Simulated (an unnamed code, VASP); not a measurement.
**Two plane-wave programs on PC**

```
CELL_PARAMETERS angstrom
1.41980 -5.04963 0.00000
1.41980 5.04963 0.00000
0.00000 0.00000 2.83348
ATOMIC_POSITIONS crystal
P 0.64810 0.35190 0.25000
P 0.35190 0.64810 0.75000
C 0.83779 0.16221 0.25000
C 0.16221 0.83779 0.75000
```

Change from the starting cell: species swapped into the SrSn type (Cmcm, No. 63).

Alike in both runs: functional PBE; k mesh 5 × 5 × 5; occupations gaussian, width 0.2 eV; no spin polarisation.

The unnamed code relaxed the structure, and its values are those at the end. VASP's run is a single point on that final structure, the one shown.

|  | VASP | unnamed code |
| --- | --- | --- |
| version | VASP 6.6.1 | unnamed code |
| potentials or method | VASP PAW PBE potentials, release 64 (P, C), cutoff 600 eV | scalar-relativistic, plane waves, PAW |
| valence electrons in the cell | 18 | 18 |

```csv
,VASP,unnamed code,unnamed code less VASP
gap on the k mesh at the Fermi level (eV),none,none,-
pressure (GPa),-0.5,-0.1,+0.46
rms of the force components (eV/Å),0.010,0.014,+0.0034
```

A gap of «none» marks a metal or a gap that the smearing closes.

The k mesh is coarse, so the values compare programs but aren't converged.

Run times:

|  | unnamed code | VASP |
| --- | --- | --- |
| wall time | 16 s | not given |
| run on | 1 thread | 1 core |
| processor | Intel Xeon Platinum 8488C (Sapphire Rapids) | AMD EPYC 7R43 (Zen 3) |
| launch command | `dft run input.yaml --threads 1 --pin off --max-ram 2560MiB --backend cpu --events-out ev --progress --plain --runs-dir out` | `mpirun -np 1 vasp_std > vasp.out` |

Each time is that of a single run on a host shared with other jobs, which can slow it. The unnamed code's time covers its whole relaxation, of 12 steps. The unnamed code was a development build.
